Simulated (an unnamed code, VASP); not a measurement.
**One calculation of TaN, two programs**

File POSCAR:

```
TaN
1.0
    3.0500020400      0.0000000000      0.0000000000
   -1.5250010200      2.6413792500      0.0000000000
    0.0000000000      0.0000000000      4.9400015300
Ta N
2 2
Direct
    0.3333333333      0.6666666667      0.0000000000
    0.6666666667      0.3333333333      0.5000000000
    0.3333333333      0.6666666667      0.3850000000
    0.6666666667      0.3333333333      0.8850000000
```

Contents of INCAR.step1:

```
SYSTEM = TaN
ALGO = Normal ; EDIFF = 1E-4
ENCUT = 600 ; GGA = PE
ISMEAR = -1 ; LASPH = .True.
LCHARG = .False. ; LDAU = .True.
LDAUJ = 0 0 ; LDAUL = 2 -1
LDAUTYPE = 2 ; LDAUU = 8 0
LMAXMIX = 4 ; LREAL = .False.
LWAVE = .True. ; NELM = 150
PREC = Accurate ; SIGMA = 0.05
```

File INCAR.step2:

```
SYSTEM = TaN
ALGO = Normal ; EDIFF = 1E-6
EDIFFG = -0.01 ; ENCUT = 600
IBRION = 2 ; ISIF = 3
ISMEAR = -1 ; ISTART = 1
LASPH = .True. ; LCHARG = .False.
LDAU = .True. ; LDAUJ = 0 0
LDAUL = 2 -1 ; LDAUPRINT = 1
LDAUTYPE = 2 ; LDAUU = 8 0
LMAXMIX = 4 ; LMIXTAU = .True.
LREAL = .False. ; LWAVE = .False.
METAGGA = R2SCAN ; NELM = 150
NSW = 60 ; PREC = Accurate
SIGMA = 0.05
```

The input KPOINTS:

```
k-points
0
Gamma
  10 10 6
  0 0 0
```

Contents of input.yaml:

```yaml
crystal:
  lattice:
    - [3.05000204, 0.0, 0.0]
    - [-1.52500102, 2.64137925, 0.0]
    - [0.0, 0.0, 4.94000153]
  atoms:
    - { symbol: Ta, position: [0.3333333333, 0.6666666667, 0.0] }
    - { symbol: Ta, position: [0.6666666667, 0.3333333333, 0.5] }
    - { symbol: "N", position: [0.3333333333, 0.6666666667, 0.385] }
    - { symbol: "N", position: [0.6666666667, 0.3333333333, 0.885] }
hamiltonian:
  xc: r2scan
  pseudopotentials: { kind: paw }
  hubbard: { sites: [{ species: Ta, l: d, u_eff: 8.0 }] }
kpoints:
  mp_grid: { grid: [10, 10, 6] }
scf:
  occupations: { method: fermi_dirac, width: 0.05 }
output:
  forces: true
  stress: true
  eigenvalues: true
  write_density: true
  write_potential: true
  elf: true
  volumetric_format: npy
relax:
  f_tol: 0.01
  max_steps: 40
  cell: { stress_tol: 0.05 }
```

Alike in both runs: task relaxation of cell and atoms; functional r2SCAN; k mesh 10 × 10 × 6; occupations fermi-dirac, width 0.05 eV; no spin polarisation; Hubbard terms Ta d U = 8.0 eV.

|  | VASP | unnamed code |
| --- | --- | --- |
| version | VASP 6.6.1 | unnamed code |
| potentials or method | VASP PAW PBE potentials, release 64 (Ta_pv, N) | unnamed-code PAW |
| plane-wave cutoff (eV) | 600 | 500 |
| valence electrons in the cell | 32 | 36 |

The unnamed code gave:

- gap on the k mesh at the Fermi level, each at its own relaxed structure (eV): 0.60
- relaxed volume (Å³/atom): 13.52
- relaxed length of the cell vector where the two differ most in proportion (Å): 3.166

Question: Estimate VASP's values.

Answer: gap on the k mesh at the Fermi level, each at its own relaxed structure (eV): 0.41; relaxed volume (Å³/atom): 13.99; relaxed length of the cell vector where the two differ most in proportion (Å): 3.216.

VASP's potentials were made for PBE, not for r2SCAN. The programs project onto different local orbitals, so the same U acts differently, and such runs can settle in different states. VASP's potentials hold 32 valence electrons a cell and the unnamed code's 36, so a difference there can come from the potentials and not from the codes.

Neither program's run includes spin-orbit coupling. Noted on VASP's run: the volume moved by over 15 %. Noted on the unnamed code's run: the volume moved by over 15 %; the plane-wave basis is chosen anew once the cell has moved, so the energies of steps on either side of that aren't comparable.

Cost of the runs:

- unnamed code: 90 s of wall time on 2 threads of an Arm Neoverse V2, started by `dft run input.yaml --threads 2 --pin off --max-ram 5632MiB --backend cpu --events-out ev --progress --plain --runs-dir out`.

Each run was timed once on a shared host, so it is rough. The unnamed code's time covers its whole relaxation, of 14 steps. The unnamed code was a development build. These times show the scale of the cost.
